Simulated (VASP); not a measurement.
# Ge (I4_1/amd) in VASP: elastic constants with LDA

Aim: the elastic constants of Ge with LDA.

Program: VASP 6.6.1. These are calculated values, not measurements. Logs are shortened: lines on timing, memory, paths and dates and some standing lists are left out, and cuts for length are marked.

**1. The cell of the first run**

It takes space group I4_1/amd (No. 141, tetragonal). The conventional cell has a = 5.149 Å, b = 5.149 Å, c = 2.795 Å, α = 90.00°, β = 90.00°, γ = 90.00°. Ge (site symmetry -4m2) has 10 Ge at 2.67 to 3.32 Å within 3.5 Å.

**2. Elastic constants, LDA**

INCAR

```
SYSTEM = Ge
PREC     = Accurate       ! precision mode
ENCUT    = 600            ! plane-wave cutoff, eV
EDIFF    = 1E-8           ! SCF threshold, eV
ISMEAR   = -1             ! smearing method
SIGMA    = 0.05           ! smearing width, eV
LREAL    = .False.        ! projectors in reciprocal space
LASPH    = .True.         ! aspherical terms in the spheres
NELM     = 80             ! most SCF steps
ALGO     = Normal         ! electronic algorithm
ISIF     = 3              ! what is computed and relaxed
LWAVE    = .False.        ! write WAVECAR
LCHARG   = .True.         ! write CHGCAR
GGA      = CA             ! functional
NBANDS   = 21             ! bands
IBRION   = 6              ! ionic algorithm
NFREE    = 2            
POTIM    = 0.015          ! step
NSW      = 1              ! ionic steps
```

KPOINTS

```
regular mesh
0
Gamma
  8 8 8
  0 0 0
```

POSCAR

```
Ge
1.0
   -2.5744897190      2.5744897190      1.3974126432
    2.5744897190     -2.5744897190      1.3974126432
    2.5744897190      2.5744897190     -1.3974126432
Ge
2
Direct
    0.5000000000      0.5000000000      0.0000000000
    0.2500000000      0.7500000000      0.5000000000
```

Potentials or basis: VASP PAW LDA potentials, release 64 (Ge_d).

Started as:

```sh
cat potpaw_LDA.64/Ge_d/POTCAR > POTCAR
mpirun -np 1 vasp_std > vasp.out
```

OUTCAR:

```text
SYSTEM = Ge
   PREC = Accurate
   ENCUT = 600
   EDIFF = 1E-8
   ISMEAR = -1
   LREAL = .False.
   LASPH = .True.
   NELM = 80
   ISIF = 3
   GGA = CA
   IBRION = 6
   NFREE = 2
   POTIM = 0.015
   NSW = 1

 ion  position               nearest neighbor table
   1  0.500  0.500  0.000-   2 2.67   2 2.67   2 2.67   2 2.67
   2  0.250  0.750  0.500-   1 2.67   1 2.67   1 2.67   1 2.67

  LATTYP: Found a body centered tetragonal cell.
 ALAT       =     5.1489794380
 C/A-ratio  =     0.5427920853

  Lattice vectors:

 A1 = (  -2.5744897190,   2.5744897190,   1.3974126432)
 A2 = (   2.5744897190,  -2.5744897190,   1.3974126432)
 A3 = (   2.5744897190,   2.5744897190,  -1.3974126432)

Analysis of symmetry for initial positions (statically):
=====================================================================
 Subroutine PRICEL returns:
 Original cell was already a primitive cell.

 Routine SETGRP: Setting up the symmetry group for a
 body centered tetragonal supercell.

 Subroutine GETGRP returns: Found 16 space group operations
 (whereof  8 operations were pure point group operations)
 out of a pool of 16 trial point group operations.

The static configuration has the point symmetry D_2d.
 The point group associated with its full space group is D_4h.

Analysis of symmetry for dynamics (positions and initial velocities):
=====================================================================
 Subroutine PRICEL returns:
 Original cell was already a primitive cell.

 Routine SETGRP: Setting up the symmetry group for a
 body centered tetragonal supercell.

 Subroutine GETGRP returns: Found 16 space group operations
 (whereof  8 operations were pure point group operations)
 out of a pool of 16 trial point group operations.

The dynamic configuration has the point symmetry D_2d.
 The point group associated with its full space group is D_4h.

 Subroutine INISYM returns: Found 16 space group operations
 (whereof  8 operations are pure point group operations),
 and found     1 'primitive' translations

----------------------------------------------------------------------------------------

                                     Primitive cell

  volume of cell :      37.0482

  direct lattice vectors                    reciprocal lattice vectors
    -2.574489719  2.574489719  1.397412643     0.000000000  0.194213244  0.357804119
     2.574489719 -2.574489719  1.397412643     0.194213244  0.000000000  0.357804119
     2.574489719  2.574489719 -1.397412643     0.194213244  0.194213244  0.000000000

  length of vectors
     3.899840602  3.899840602  3.899840602     0.407114937  0.407114937  0.274659004

  position of ions in fractional coordinates (direct lattice)
     0.500000000  0.500000000  0.000000000
     0.250000000  0.750000000  0.500000000

  ion indices of the primitive-cell ions
   primitive index   ion index
                 1           1
                 2           2

----------------------------------------------------------------------------------------

 KPOINTS: regular mesh

Automatic generation of k-mesh.
 Grid dimensions read from file:
 generate k-points for:    8    8    8

 Generating k-lattice:

  Cartesian coordinates                     Fractional coordinates (reciprocal lattice)
     0.000000000  0.024276656  0.044725515     0.125000000  0.000000000  0.000000000
     0.024276656  0.000000000  0.044725515     0.000000000  0.125000000  0.000000000
     0.024276656  0.024276656  0.000000000     0.000000000  0.000000000  0.125000000

  Length of vectors
     0.050889367  0.050889367  0.034332375

  Shift w.r.t. Gamma in fractional coordinates (k-lattice)
     0.000000000  0.000000000  0.000000000

 Subroutine IBZKPT returns following result:
 ===========================================

 Found     59 irreducible k-points:
[... 60 lines left out ...]
   EFERMI =   0.00;   METHOD = LEGACY
   ISMEAR =    -1;   SIGMA  =   0.05  broadening in eV -4-tet -1-fermi 0-gaus
   EFERMI_NEDOS =   21; number of points for ismear=-14 and -15
   IALGO  =     38    algorithm
   IMIX   =      4    mixing-type and parameters
     AMIX     =   0.40;   BMIX     =  1.00
     AMIX_MAG =   1.60;   BMIX_MAG =  1.00
  volume/ion in A,a.u.               =      18.52       125.01
  Fermi-wavevector in a.u.,A,eV,Ry     =   1.491209  2.817976 30.255333  2.223704
  Thomas-Fermi vector in A             =   2.603893
   LORBIT       =      0    0 simple, 1 ext, 2 COOP (PROOUT), +10 PAW based schemes
   GGA     = CA    functional components
   LHFCALC =     F    Hartree Fock is set to
   AEXX    =    0.0000 exact exchange contribution
   IVDW    =     0    specifies the selected vdW correction
   LEPSILON=     F    determine dielectric tensor
   LRPA    =     F    only Hartree local field effects (RPA)
 finite differences with symmetry
 non-spin polarized calculation
  energy-cutoff  :      600.00
  volume of cell :       37.05
 maximum number of plane-waves:      1258
   NGX = 15   NGY = 15   NGZ = 15

--------------------------------------- Ionic step        1  -------------------------------------------

 number of electron      28.0000000 magnetization

 Free energy of the ion-electron system (eV)
  ---------------------------------------------------
  ext. energy  EPLUGINS =         0.00000000
  ---------------------------------------------------
  free energy    TOTEN  =       -10.00222971 eV

  energy without entropy =       -9.99473080  energy(sigma->0) =       -9.99848025

------------------------ aborting loop because EDIFF is reached ----------------------------------------

  FORCE on cell =-STRESS in cart. coord.  units (eV):
  Direction    XX          YY          ZZ          XY          YZ          ZX
  --------------------------------------------------------------------------------------
  -------------------------------------------------------------------------------------
  Total       -0.9312024     -0.9312024      0.1456752      0.0000000      0.0000000      0.0000000
  in kB      -40.2705602    -40.2705602      6.2998377      0.0000000      0.0000000      0.0000000
  external PRESSURE =     -24.7470942 kB  Pullay stress =       0.0000000 kB
[... 89 lines left out ...]
  FREE ENERGIE OF THE ION-ELECTRON SYSTEM (eV)
  ---------------------------------------------------
  free  energy   TOTEN  =       -10.0118866052 eV

  energy  without entropy=      -10.0043603038  energy(sigma->0) =      -10.00812345

[... ionic steps 4 to 14 ...]

--------------------------------------- Ionic step       15  -------------------------------------------

 number of electron      28.0000001 magnetization

------------------------ aborting loop because EDIFF is reached ----------------------------------------
[... 67 lines left out ...]
--------------------------------------- Ionic step       17  -------------------------------------------

 number of electron      28.0000005 magnetization

 Free energy of the ion-electron system (eV)
  ---------------------------------------------------
  ext. energy  EPLUGINS =         0.00000000
  ---------------------------------------------------
  free energy    TOTEN  =       -10.00216356 eV

  energy without entropy =       -9.99464364  energy(sigma->0) =       -9.99840360

 E-fermi :   6.4694     XC(G=0): -11.6060

 val. band max:        6.4223882282   @ k =  -0.2500   0.2500   0.2500
 cond. band min:       6.5532086310   @ k =   0.3750   0.3750   0.1250
 fundamental gap:      0.1308204028
 Fermi energy:         6.4694048009

 k-point     1 :       0.0000    0.0000    0.0000
  band No.  band energies     occupation
      1     -18.3181      2.00000
      2     -18.2676      2.00000
      3     -18.2418      2.00000
      4     -18.2351      2.00000
      5     -18.1335      2.00000
      6     -18.1289      2.00000
[... 565 lines left out ...]
     20      16.5873      0.00000
     21      16.6216      0.00000

 [... further k-points ...]

------------------------ aborting loop because EDIFF is reached ----------------------------------------

  FORCE on cell =-STRESS in cart. coord.  units (eV):
  Direction    XX          YY          ZZ          XY          YZ          ZX
  --------------------------------------------------------------------------------------
  -------------------------------------------------------------------------------------
  Total       -0.8860873     -0.9724318      0.1465445      0.0000000      0.0000000      0.0000000
  in kB      -38.3195233    -42.0535582      6.3374312      0.0000000      0.0000000      0.0000000
  external PRESSURE =     -24.6785501 kB  Pullay stress =       0.0000000 kB
[... 17 lines left out ...]
  FREE ENERGIE OF THE ION-ELECTRON SYSTEM (eV)
  ---------------------------------------------------
  free  energy   TOTEN  =       -10.0021635630 eV

  energy  without entropy=       -9.9946436442  energy(sigma->0) =       -9.99840360

 INTERNAL STRAIN TENSORS FROM STRAINED CELLS
 ============================================

 INTERNAL STRAIN TENSOR FOR ION    1 for displacements in x,y,z  (eV/Angst):
          X           Y           Z          XY          YZ          ZX
  --------------------------------------------------------------------------------
  x    -0.00000     0.00000    -0.00000     0.00000     0.00000    -0.96963
  y     0.00000     0.00000     0.00000    -0.00000     0.95946     0.00000
  z    -2.81031     2.81010     0.00000     0.00000     0.00008    -0.00012

 INTERNAL STRAIN TENSORS FROM DISPLACED ATOMS
 ============================================

 INTERNAL STRAIN TENSOR FOR ION    1 for displacements in x,y,z  (eV/Angst):
          X           Y           Z          XY          YZ          ZX
  --------------------------------------------------------------------------------
  x     0.00000     0.00000     0.00000     0.00000     0.00000    -1.02997
  y     0.00000     0.00000     0.00000     0.00000     1.02997     0.00000
  z    -2.87667     2.87667     0.00000     0.00000     0.00000     0.00000

 INTERNAL STRAIN TENSOR FOR ION    2 for displacements in x,y,z  (eV/Angst):
          X           Y           Z          XY          YZ          ZX
  --------------------------------------------------------------------------------
  x     0.00000     0.00000     0.00000     0.00000     0.00000     1.02997
  y     0.00000     0.00000     0.00000     0.00000    -1.02997     0.00000
  z     2.87667    -2.87667     0.00000     0.00000     0.00000     0.00000

 Eigenvectors and eigenvalues of the dynamical matrix
 ----------------------------------------------------

   1 f  =    4.790295 THz    30.098313 2PiTHz  159.787050 cm-1    19.811060 meV
             X         Y         Z           dx          dy          dz
      0.000000  0.000000  1.397413     0.000000   -0.707107    0.000000
      2.574490  0.000000  0.698706     0.000000    0.707107    0.000000
[... 21 lines left out ...]
   6 f  =    0.000000 THz     0.000000 2PiTHz    0.000000 cm-1     0.000000 meV
             X         Y         Z           dx          dy          dz
      0.000000  0.000000  1.397413     0.707107    0.000000    0.000000
      2.574490  0.000000  0.698706     0.707107    0.000000    0.000000

--------------------------------------------------------------------------------------------------------

 ELASTIC MODULI CONTR FROM IONIC RELAXATION (kBar)
 Direction    XX          YY          ZZ          XY          YZ          ZX
 --------------------------------------------------------------------------------
 XX        -564.3953    564.3953      0.0000      0.0000      0.0000      0.0000
 YY         564.3953   -564.3953      0.0000      0.0000     -0.0000     -0.0000
 ZZ           0.0000      0.0000      0.0000      0.0000      0.0000      0.0000
 XY           0.0000      0.0000      0.0000      0.0000      0.0000      0.0000
 YZ           0.0000     -0.0000      0.0000      0.0000    -13.4586      0.0000
 ZX           0.0000     -0.0000      0.0000      0.0000      0.0000    -13.4587
 --------------------------------------------------------------------------------

 TOTAL ELASTIC MODULI (kBar)
 Direction    XX          YY          ZZ          XY          YZ          ZX
 --------------------------------------------------------------------------------
 XX         860.1448    813.8461    453.6099      0.0000      0.0000      0.0000
 YY         813.8461    860.1448    453.6099      0.0000     -0.0000     -0.0000
 ZZ         453.6099    453.6099   1426.8381      0.0000      0.0000      0.0000
 XY           0.0000      0.0000      0.0000    598.1878     -0.0000      0.0000
 YZ           0.0000     -0.0000      0.0000     -0.0000    342.8163      0.0000
 ZX           0.0000     -0.0000      0.0000      0.0000      0.0000    342.8163
 --------------------------------------------------------------------------------
```

It took 29 min on 1 thread of Intel Xeon 8259CL, shared host; peak memory 0.32 GiB.

What came out:

```
Voigt bulk modulus            : 71 GPa
Highest phonon frequency at Γ : 160 cm⁻¹
```

Phonon frequencies in cm⁻¹ (negative: imaginary):
| q point | frequencies |
| --- | --- |
| (0.000, 0.000, 0.000) | 0 0 0 69 160 160 |

Elastic tensor in Voigt notation (GPa, in the Cartesian axes of the cell as first typed):
```
 82  77  44   0   0   0
 77  82  44   0   0   0
 44  44 143   0   0   0
  0   0   0  34   0   0
  0   0   0   0  34   0
  0   0   0   0   0  60
```

Clamped-ion elastic tensor (GPa):
```
138  21  44   0   0   0
 21 138  44   0   0   0
 44  44 143   0   0   0
  0   0   0  36   0   0
  0   0   0   0  36   0
  0   0   0   0   0  60
```

Note on the elastic constants: the pressures along x, y and z are −4.0, −4.0 and 0.63 GPa, from the first "in kB" line of OUTCAR. By the convention of its IBRION = 6 tables, VASP leaves the pressure out of the nine constants of the upper-left block (C11, C12, …, C33). The slopes of stress against strain, which give the moduli and decide stability, include it. So each of those nine had the mean of the pressures along its two axes added, and the others, such as C44, are unchanged. For a stress that isn't hydrostatic this is approximate, and the constants may still be off by about 4.7 GPa. That makes C11 82 GPa in place of 86, and the Voigt bulk modulus 71 GPa in place of 73. The table in the OUTCAR excerpt is as VASP printed it.

Caveat: the cell is under stress, which shifts elastic constants.
